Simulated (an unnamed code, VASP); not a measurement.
**ScPt in VASP and in the unnamed code**

```
Sc Pt
1.0
     3.27000   -0.01635   -0.01635
    -0.01635    3.27000   -0.01635
    -0.01635   -0.01635    3.27000
Sc Pt
1 1
Direct
  0.50000 0.50000 0.50000
  0.00000 0.00000 0.00000
```

Change from the starting cell: equal xy, yz and zx shear strains of -1 %, PAW files.

Alike in both runs: task electric field gradients; functional LDA; k mesh 10 × 10 × 10; occupations fermi-dirac, width 0.05 eV; no spin polarisation.

```csv
,VASP,unnamed code
version,VASP 6.6.1,unnamed code
potentials or method,"VASP PAW LDA potentials, release 64 (Sc_sv, Pt)","PAW with the unnamed code's default frozen-core files, scalar-relativistic"
plane-wave cutoff (eV),520,420
valence electrons in the cell,21,29
```

```csv
,VASP,unnamed code,unnamed code less VASP
pressure (GPa),-4.8,-5.4,-0.61
"traceless stress, the component that is largest in VASP (GPa)",0.51,0.49,-0.017
size of Vzz on the site where it differs most (V/Å²),12.0,18.7,+6.64
```

LDA's correlation is that of Perdew and Zunger in VASP and of Perdew and Wang (1992) in the unnamed code. VASP's potentials hold 21 valence electrons a cell and the unnamed code's 29, so a difference there can come from the potentials and not from the codes.

Neither program's run includes spin-orbit coupling.

Cost of the runs:

|  | VASP | unnamed code |
| --- | --- | --- |
| wall time | not given | 3.1 s |
| run on | 1 core | 1 thread |
| processor | AMD EPYC 9R45 (Zen 5) | Intel Xeon 6975P-C (Granite Rapids) |
| launch command | `mpirun -np 1 vasp_std > vasp.out` | `dft run input.yaml --threads 1 --pin off --max-ram 3072MiB --backend cpu --events-out ev --progress --plain --runs-dir out` |

Each time is that of a single run on a shared host, so it is rough. A run may also have computed things that aren't shown. The unnamed code was a development build.
